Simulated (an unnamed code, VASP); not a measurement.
## Co: VASP beside the unnamed code

File INCAR:

```
SYSTEM = Co
ALGO = Normal
EDIFF = 1E-7
ENCUT = 520
GGA = RE
ISIF = 2
ISMEAR = -1
ISPIN = 2
LASPH = .TRUE.
LCHARG = .TRUE.
LELF = .TRUE.
LMAXMIX = 4
LORBIT = 11
LREAL = .FALSE.
LVHAR = .TRUE.
LWAVE = .FALSE.
MAGMOM = 3.2 3.2
NBANDS = 20
NELM = 150
PREC = Accurate
SIGMA = 0.3
```

KPOINTS

```
k-points
0
G
  13 13 7
  0 0 0
```

File POSCAR:

```
Co
1.0
    2.5281232538      0.0000000000      0.0000000000
   -1.2640616269      2.1894188635      0.0000000000
    0.0000000000      0.0000000000      4.1035370626
Co
2
Direct
    0.3333333333      0.6666666667      0.2500000000
    0.6666666667      0.3333333333      0.7500000000
```

Input for the unnamed code:

```yaml
crystal:
  lattice:
    - [2.5281232538209375, 0.0, 0.0]
    - [-1.2640616269104687, 2.189418863452604, 0.0]
    - [0.0, 0.0, 4.103537062585081]
  atoms:
    - { symbol: Co, position: [0.3333333333333333, 0.6666666666666666, 0.25], spin: 3.2 }
    - { symbol: Co, position: [0.6666666666666666, 0.3333333333333333, 0.75], spin: 3.2 }
basis:
  ecutwfc: 630.0
  xc_grid: 3
kpoints:
  mp_grid:
    grid: [13, 13, 7]
hamiltonian:
  xc: revpbe
magnetization:
  spin_polarized: true
scf:
  n_extra_bands: 12
  occupations:
    method: fermi_dirac
    width: 0.3
```

Alike in both runs: task single point; functional revPBE; k mesh 13 × 13 × 7; occupations fermi-dirac, width 0.3 eV; collinear spin.

|  | VASP | unnamed code |
| --- | --- | --- |
| version | VASP 6.6.1 | unnamed code |
| potentials or method | VASP PAW PBE potentials, release 64 (Co), cutoff 520 eV | plane waves, PAW |
| valence electrons in the cell | 18 | 34 |

```csv
,VASP,unnamed code,unnamed code less VASP
net moment per atom (μB),1.50,1.51,+0.012
size of the moment on the site where the two differ most (μB),1.52,1.58,+0.057
```

VASP's potentials were made for PBE, not for revPBE. Site moments also hang on the region over which each program counts them. The functional is the same, so the differences come from potentials, cutoffs and numerics. VASP's potentials hold 18 valence electrons a cell and the unnamed code's 34, so a difference there can come from the potentials and not from the codes. The unnamed code's warnings: given moment on shells.
